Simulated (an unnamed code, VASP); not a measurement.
## One calculation of Cu25W, two programs

```xyz
26
Lattice="0.0000 5.2775 5.2775 5.2775 0.0000 5.2775 5.2775 5.2775 0.0000" Properties=species:S:1:pos:R:3 pbc="T T T"
W     0.8796    0.8796    0.0000
Cu    3.5183    3.5183    0.0000
Cu    1.8309   -0.0718    2.0222
Cu    3.4063    1.7249    1.6402
Cu    5.3118    3.6304    1.6402
Cu    3.6304    0.0343    3.6373
Cu    5.2057    1.8309    3.2552
Cu    7.0024    3.4063    3.6373
Cu   -0.0718    1.8309    2.0222
Cu    1.7249    3.4063    1.6402
Cu    3.6304    5.3118    1.6402
Cu    1.7905    1.7905    3.5900
Cu    3.5183    3.5183    3.4191
Cu    5.2462    5.2462    3.5900
Cu    3.5928    1.7724    5.2775
Cu    5.2642    3.4439    5.2775
Cu    7.0475    5.2667    5.2775
Cu    0.0343    3.6304    3.6373
Cu    1.8309    5.2057    3.2552
Cu    3.4063    7.0024    3.6373
Cu    1.7724    3.5928    5.2775
Cu    3.4439    5.2642    5.2775
Cu    5.2667    7.0475    5.2775
Cu    3.5183    3.5183    7.1359
Cu    5.2462    5.2462    6.9650
Cu    7.0679    7.0679    6.9650
```

Alike in both runs: functional LDA; k mesh 4 × 4 × 4; occupations methfessel-paxton of order 1, width 0.1 eV; no spin polarisation.

The unnamed code relaxed the structure, and its values are those at the end. VASP's run is a single point on that final structure, the one shown.

```csv
,VASP,unnamed code
version,VASP 6.6.1,unnamed code
potentials or method,"VASP PAW LDA potentials, release 64 (W_sv, Cu)","scalar-relativistic, plane waves, PAW"
plane-wave cutoff (eV),520,420
valence electrons in the cell,289,489
```

```tsv
	VASP	unnamed code	unnamed code less VASP
gap on the k mesh at the Fermi level (eV)	none	none	-
rms of the force components (eV/Å)	0.008	0.004	-0.0035
```

LDA's correlation is that of Perdew and Zunger in VASP and of Perdew and Wang (1992) in the unnamed code. A gap of «none» marks a metal or a gap that the smearing closes. VASP's potentials hold 289 valence electrons a cell and the unnamed code's 489, so a difference there can come from the potentials and not from the codes.

Neither program's run includes spin-orbit coupling.

Run times:

|  | unnamed code | VASP |
| --- | --- | --- |
| wall time | 84 s | not given |
| run on | 8 threads | 1 core |
| processor | Intel Xeon Platinum 8488C (Sapphire Rapids) | Intel Xeon 6975P-C (Granite Rapids) |
| launch command | `dft run input.yaml --threads 8 --pin off --max-ram 24576MiB --backend cpu --events-out ev --progress --plain --runs-dir out` | `mpirun -np 1 vasp_std > vasp.out` |

Each time is that of a single run on a host shared with other jobs, which can slow it. The unnamed code's time covers its whole relaxation, of 6 steps. The unnamed code was a development build. These times show the scale of the cost.
